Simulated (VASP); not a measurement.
# Ni in VASP: single point with PBEsol

Aim: the single point of Ni with PBEsol.

Program: VASP 6.6.1. These are calculated values, not measurements. Logs are shortened: lines on timing, memory, paths and dates and some standing lists are left out, and cuts for length are marked.

### 1 The cell of the first run

The cell holds a slab with vacuum, 5 atoms: a = 2.450 Å, b = 2.450 Å, c = 22.929 Å, α = 90.00°, β = 90.00°, γ = 90.00°.

### 2 Single point, PBEsol, collinear spin, ferromagnetic start

File INCAR:

```
SYSTEM = Ni
PREC     = Accurate       ! precision mode
ENCUT    = 520            ! plane-wave cutoff, eV
EDIFF    = 1E-6           ! SCF threshold, eV
ISMEAR   = -1             ! smearing method
SIGMA    = 0.1            ! smearing width, eV
LREAL    = .FALSE.        ! projectors in reciprocal space
LASPH    = .TRUE.         ! aspherical terms in the spheres
NELM     = 150            ! most SCF steps
ALGO     = Normal         ! electronic algorithm
ISIF     = 2              ! what is computed and relaxed
LWAVE    = .FALSE.        ! write WAVECAR
LCHARG   = .FALSE.        ! write CHGCAR
ISPIN    = 2              ! spin polarisation
MAGMOM   = 1 1 1 1 1      ! initial moments
LORBIT   = 11             ! projections on sites
LMAXMIX  = 4              ! l up to which the mixer works
LDIPOL   = .TRUE.       
IDIPOL   = 3            
DIPOL    = 0.5 0.5 0.500
GGA      = PS             ! functional
NBANDS   = 37             ! bands
```

File KPOINTS:

```
Automatic mesh
0
G
  17 17 1
  0 0 0
```

File POSCAR:

```
Ni
1.0
    2.4496600307      0.0000000000      0.0000000000
    0.0000000000      2.4496600307      0.0000000000
    0.0000000000      0.0000000000     22.9287000000
Ni
5
Direct
    0.0000000000      0.0000000000      0.3489080308
    0.5000000000      0.5000000000      0.4244540152
    0.0000000000      0.0000000000      0.5000000000
    0.5000000000      0.5000000000      0.5755459848
    0.0000000000      0.0000000000      0.6510919692
```

Potentials or basis: VASP PAW PBE potentials, release 64 (Ni).

Command:

```console
$ cat potpaw_PBE.64/Ni/POTCAR > POTCAR
$ mpirun -np 1 vasp_std > vasp.out
```

OUTCAR:

```text
SYSTEM = Ni
   PREC = Accurate
   ENCUT = 520
   EDIFF = 1E-6
   ISMEAR = -1
   LREAL = .FALSE.
   LASPH = .TRUE.
   NELM = 150
   ISIF = 2
   ISPIN = 2
   LORBIT = 11
   GGA = PS

 ion  position               nearest neighbor table
   1  0.000  0.000  0.349-   2 2.45   2 2.45   2 2.45   2 2.45
   2  0.500  0.500  0.424-   1 2.45   1 2.45   1 2.45   1 2.45   3 2.45   3 2.45   3 2.45   3 2.45

   3  0.000  0.000  0.500-   2 2.45   4 2.45   2 2.45   4 2.45   2 2.45   4 2.45   2 2.45   4 2.45

   4  0.500  0.500  0.576-   5 2.45   5 2.45   5 2.45   5 2.45   3 2.45   3 2.45   3 2.45   3 2.45

   5  0.000  0.000  0.651-   4 2.45   4 2.45   4 2.45   4 2.45

  LATTYP: Found a simple tetragonal cell.
 ALAT       =     2.4496600307
 C/A-ratio  =     9.3599518760

  Lattice vectors:

 A1 = (   2.4496600307,   0.0000000000,   0.0000000000)
 A2 = (   0.0000000000,   2.4496600307,   0.0000000000)
 A3 = (   0.0000000000,   0.0000000000,  22.9287000000)

Analysis of symmetry for initial positions (statically):
=====================================================================
 Subroutine PRICEL returns:
 Original cell was already a primitive cell.

 Routine SETGRP: Setting up the symmetry group for a
 simple tetragonal supercell.

 Subroutine GETGRP returns: Found 16 space group operations
 (whereof 16 operations were pure point group operations)
 out of a pool of 16 trial point group operations.

The static configuration has the point symmetry D_4h.

Analysis of symmetry for dynamics (positions and initial velocities):
=====================================================================
 Subroutine PRICEL returns:
 Original cell was already a primitive cell.

 Routine SETGRP: Setting up the symmetry group for a
 simple tetragonal supercell.

 Subroutine GETGRP returns: Found 16 space group operations
 (whereof 16 operations were pure point group operations)
 out of a pool of 16 trial point group operations.

The dynamic configuration has the point symmetry D_4h.

Analysis of structural, dynamic, and magnetic symmetry:
=====================================================================
 Subroutine PRICEL returns:
 Original cell was already a primitive cell.

 Routine SETGRP: Setting up the symmetry group for a
 simple tetragonal supercell.

 Subroutine GETGRP returns: Found 16 space group operations
 (whereof 16 operations were pure point group operations)
 out of a pool of 16 trial point group operations.

[... 144 lines left out ...]

 number of electron      50.0000065 magnetization       3.2473978

 dipolmoment           0.000000      0.000000     -0.000000 electrons x Angstroem

 Free energy of the ion-electron system (eV)
  ---------------------------------------------------
  ext. energy  EPLUGINS =         0.00000000
  ---------------------------------------------------
  free energy    TOTEN  =       -28.82454372 eV

  energy without entropy =      -28.53593227  energy(sigma->0) =      -28.68023799

 E-fermi :   0.6516     XC(G=0):  -6.0538

 val. band max:        0.6509981966   @ k =   0.1765   0.0588   0.0000
 cond. band min:       0.6529090156   @ k =   0.1176   0.1176   0.0000
 fundamental gap:      0.0019108190
 Fermi energy:         0.6516368678

 spin component 1

 k-point     1 :       0.0000    0.0000    0.0000
  band No.  band energies     occupation
      1      -8.2675      1.00000
      2      -7.0009      1.00000
      3      -5.3184      1.00000
      4      -4.1358      1.00000
      5      -4.1237      1.00000
      6      -3.6121      1.00000
[... 949 lines left out ...]
     36      10.1418      0.00000
     37      11.3707      0.00000

 [... further k-points ...]

 spin component 2

 k-point     1 :       0.0000    0.0000    0.0000
  band No.  band energies     occupation
      1      -8.2717      1.00000
      2      -6.9964      1.00000
      3      -5.2702      1.00000
      4      -3.9251      1.00000
      5      -3.7865      1.00000
      6      -3.0385      1.00000
[... 949 lines left out ...]
     36      10.2330      0.00000
     37      11.3513      0.00000

 [... further k-points ...]

------------------------ aborting loop because EDIFF is reached ----------------------------------------

 vacuum level on the upper side and lower side of the slab       (xc-potential included)        -0.002        -0.002

  FORCE on cell =-STRESS in cart. coord.  units (eV):
  Direction    XX          YY          ZZ          XY          YZ          ZX
  --------------------------------------------------------------------------------------
  -------------------------------------------------------------------------------------
  Total       -2.3691749     -2.3691749     -1.0038753      0.0000000      0.0000000      0.0000000
  in kB      -27.5877734    -27.5877734    -11.6895902      0.0000000      0.0000000      0.0000000
  external PRESSURE =     -22.2883790 kB  Pullay stress =       0.0000000 kB

 VOLUME and BASIS-vectors are now :
 -----------------------------------------------------------------------------
  energy-cutoff  :      520.00
  volume of cell :      137.59
      direct lattice vectors                 reciprocal lattice vectors
     2.449660031  0.000000000  0.000000000     0.408219911  0.000000000  0.000000000
     0.000000000  2.449660031  0.000000000     0.000000000  0.408219911  0.000000000
     0.000000000  0.000000000 22.928700000     0.000000000  0.000000000  0.043613463

 POSITION                                       TOTAL-FORCE (eV/Angst)
 -----------------------------------------------------------------------------------
      0.00000      0.00000      8.00001         0.000000      0.000000      0.336648
      1.22483      1.22483      9.73218         0.000000     -0.000000     -0.383713
      0.00000      0.00000     11.46435         0.000000     -0.000000      0.000000
      1.22483      1.22483     13.19652         0.000000     -0.000000      0.383713
      0.00000      0.00000     14.92869        -0.000000      0.000000     -0.336648
 -----------------------------------------------------------------------------------
    total drift:                                0.000000      0.000000     -0.000000

  FREE ENERGIE OF THE ION-ELECTRON SYSTEM (eV)
  ---------------------------------------------------
  free  energy   TOTEN  =       -28.8245437169 eV

  energy  without entropy=      -28.5359322722  energy(sigma->0) =      -28.68023799

 vacuum level on the upper side and lower side of the slab         5.687         5.687

 total charge

# of ion       s       p       d       tot
------------------------------------------
    1        0.488   0.369   8.325   9.182
    2        0.517   0.542   8.332   9.390
    3        0.521   0.545   8.334   9.400
    4        0.517   0.542   8.332   9.390
    5        0.488   0.369   8.325   9.182
--------------------------------------------------
tot          2.531   2.367  41.647  46.545

 magnetization (x)

# of ion       s       p       d       tot
------------------------------------------
    1       -0.002  -0.017   0.733   0.715
    2       -0.007  -0.023   0.649   0.619
    3       -0.007  -0.023   0.653   0.623
    4       -0.007  -0.023   0.649   0.619
    5       -0.002  -0.017   0.733   0.715
--------------------------------------------------
tot         -0.024  -0.103   3.419   3.291
```

OSZICAR:

```text
N       E                     dE             d eps       ncg     rms          rms(c)
DAV:   1     0.355250948817E+03    0.35525E+03   -0.22288E+04  6660   0.149E+03
DAV:   2    -0.755668686202E+01   -0.36281E+03   -0.34263E+03  6695   0.319E+02
DAV:   3    -0.339443988450E+02   -0.26388E+02   -0.25015E+02  7245   0.120E+02
[... 29 lines left out ...]
DAV:  33    -0.288243630617E+02   -0.14255E-03   -0.19722E-06  5024   0.187E-02    0.563E-03
DAV:  34    -0.288244658525E+02   -0.10279E-03   -0.11293E-06  5088   0.100E-02    0.255E-03
DAV:  35    -0.288245088749E+02   -0.43022E-04   -0.39073E-07  4919   0.548E-03    0.439E-03
DAV:  36    -0.288245387383E+02   -0.29863E-04   -0.29036E-07  4783   0.921E-03    0.158E-03
DAV:  37    -0.288245438324E+02   -0.50941E-05   -0.14894E-07  4874   0.431E-03    0.201E-03
DAV:  38    -0.288245437169E+02    0.11552E-06   -0.26584E-08  4664   0.148E-03
   1 F= -.28824544E+02 E0= -.28680238E+02  d E =-.288611E+00  mag=     3.2474
```

stdout:

```text
POSCAR found type information on POSCAR Ni
 POSCAR found :  1 types and       5 ions
 scaLAPACK will be used
 -----------------------------------------------------------------------------
|                                                                             |
|                                                                             |
|     You enforced a specific xc type in the INCAR file but a different       |
|     I HOPE YOU KNOW WHAT YOU ARE DOING!                                     |
|                                                                             |
 -----------------------------------------------------------------------------

 LDA part: xc-table for (Slater+PW92), standard interpolation
 POSCAR, INCAR and KPOINTS ok, starting setup
 FFT: planning ... GRIDC
 FFT: planning ... GRID_SOFT
 FFT: planning ... GRID
 WAVECAR not read
 entering main loop
```

Run time: 8.8 min. Hardware: 1 thread of Intel Xeon 6975P-C (Granite Rapids), shared host; peak memory 0.48 GiB.

What came out:

| Item | Value |
| --- | --- |
| Free energy | -28.8245 eV |
| Largest force | 0.384 eV/Å |
| Net moment | 3.25 μB per cell |
| Site moments | Ni +0.71, +0.62 (each value once) μB |
| Valence electrons inside the program's atomic spheres | Ni 9.18, 9.39, 9.40 (each value once) |

Forces in eV/Å, atoms in the order of the input:
```
Ni   0.000  0.000  0.337
Ni   0.000  0.000 -0.384
Ni   0.000  0.000  0.000
Ni   0.000  0.000  0.384
Ni   0.000  0.000 -0.337
```

Caveat: the PAW data sets were made with another functional, which shifts forces and pressure a little.
